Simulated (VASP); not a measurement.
A run of VASP 6.6.1:

The input INCAR:

```
SYSTEM = CoO
  ALGO = Normal
  EDIFF = 1E-6
  ENCUT = 600
  GGA_COMPAT = .FALSE.
  ISIF = 2
  ISMEAR = 1
  ISPIN = 2
  LASPH = .TRUE.
  LCHARG = .TRUE.
  LELF = .TRUE.
  LMAXMIX = 4
  LORBIT = 11
  LREAL = .FALSE.
  LVHAR = .TRUE.
  LWAVE = .FALSE.
  MAGMOM = 2.5 0
  NBANDS = 18
  NELM = 200
  PREC = Accurate
  SIGMA = 0.15
```

Contents of KPOINTS:

```
k-points
0
G
  11 11 11
  0 0 0
```

File POSCAR:

```
CoO
1.0
   -1.4876191232      1.4876191232      2.0787681845
    1.4876191232     -1.4876191232      2.0787681845
    1.4876191232      1.4876191232     -2.0787681845
Co O
1 1
Direct
    0.0000000000      0.0000000000      0.0000000000
    0.5000000000      0.5000000000      0.0000000000
```

Potentials or basis: VASP PAW LDA potentials, release 64 (Co, O).

The run is started by

```sh
$ cat potpaw_LDA.64/Co/POTCAR potpaw_LDA.64/O/POTCAR > POTCAR
$ mpirun -np 1 vasp_std > vasp.out
```

Hardware: 1 thread of Intel Xeon 8259CL, with other jobs on the host.

Problem. How long does it take, and how much memory?

Solution. Run time: 120 s on 1 thread of Intel Xeon 8259CL (shared host), peak memory 0.2 GiB. Counts: scf iterations 16, k points 126.
